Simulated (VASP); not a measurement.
Write the native input for VASP 6.6.1 that does the following.

```yaml
Task: single point
Functional: r2SCAN
Potentials_or_basis: VASP PAW PBE potentials, release 64 (Si, S)
Cutoff: 520 eV
k_mesh: 6 × 6 × 4
Occupations: gaussian, width 0.1 eV
Spin: no spin polarisation
Dipole_correction: no
Further_INCAR_settings: ALGO = Normal; EDIFF = 1e-07; NBANDS = 32
```

SiS3:

```xyz
8
Lattice="6.0584 0.0000 0.0000 -3.0292 5.2468 0.0000 0.0000 0.0000 4.8192" Properties=species:S:1:pos:R:3 pbc="T T T"
Si    0.0000    3.4978    1.2048
Si    3.0292    1.7489    3.6144
S     3.0292    3.0907    1.2048
S    -1.1620    4.1687    3.6144
S     1.8672    1.0780    1.2048
S     0.0000    2.1560    3.6144
S     4.1912    1.0780    1.2048
S     1.1620    4.1687    3.6144
```

The input as run:

POSCAR

```
SiS3
1.0
    6.0584293341      0.0000000000      0.0000000000
   -3.0292146670      5.2467537104      0.0000000000
    0.0000000000      0.0000000000      4.8192000964
Si S
2 6
Direct
    0.3333333333      0.6666666667      0.2500000000
    0.6666666667      0.3333333333      0.7500000000
    0.7945362303      0.5890724605      0.2500000000
    0.2054637697      0.7945362303      0.7500000000
    0.4109275395      0.2054637697      0.2500000000
    0.2054637697      0.4109275395      0.7500000000
    0.7945362303      0.2054637697      0.2500000000
    0.5890724605      0.7945362303      0.7500000000
```

INCAR.step1

```
SYSTEM = SiS3
PREC = Accurate
ENCUT = 520
ISMEAR = 0
SIGMA = 0.1
LREAL = .False.
LASPH = .True.
NELM = 80
NBANDS = 32
GGA = PE
ALGO = Normal
EDIFF = 1E-4
LWAVE = .True.
LCHARG = .False.
```

INCAR.step2

```
SYSTEM = SiS3
PREC = Accurate
ENCUT = 520
EDIFF = 1E-7
ISMEAR = 0
SIGMA = 0.1
LREAL = .False.
LASPH = .True.
NELM = 80
ALGO = Normal
ISIF = 2
LWAVE = .False.
LCHARG = .False.
METAGGA = R2SCAN
LMIXTAU = .True.
NBANDS = 32
ISTART = 1
```

KPOINTS

```
Automatic mesh
0
Gamma
  6 6 4
  0 0 0
```

Potentials or basis: VASP PAW PBE potentials, release 64 (Si, S).

Command:

```bash
$ cat potpaw_PBE.64/Si/POTCAR potpaw_PBE.64/S/POTCAR > POTCAR
$ cp INCAR.step1 INCAR
$ mpirun -np 1 vasp_std > vasp.out
$ cp INCAR.step2 INCAR
$ mpirun -np 1 vasp_std > vasp.out
```

It gave:

```yaml
Pressure: -0.4 GPa
Largest_force: 0.091 eV/Å
Band_gap_on_the_k_mesh: zero (bands 22 and 23 overlap by 1.37 eV)
```

Caveat: the PAW data sets were made with another functional, which shifts forces and pressure a little.

Run time: 4.5 min on 1 thread of Intel(R) Xeon(R) 6975P-C (Granite Rapids), on a shared host, peak memory 0.33 GiB.
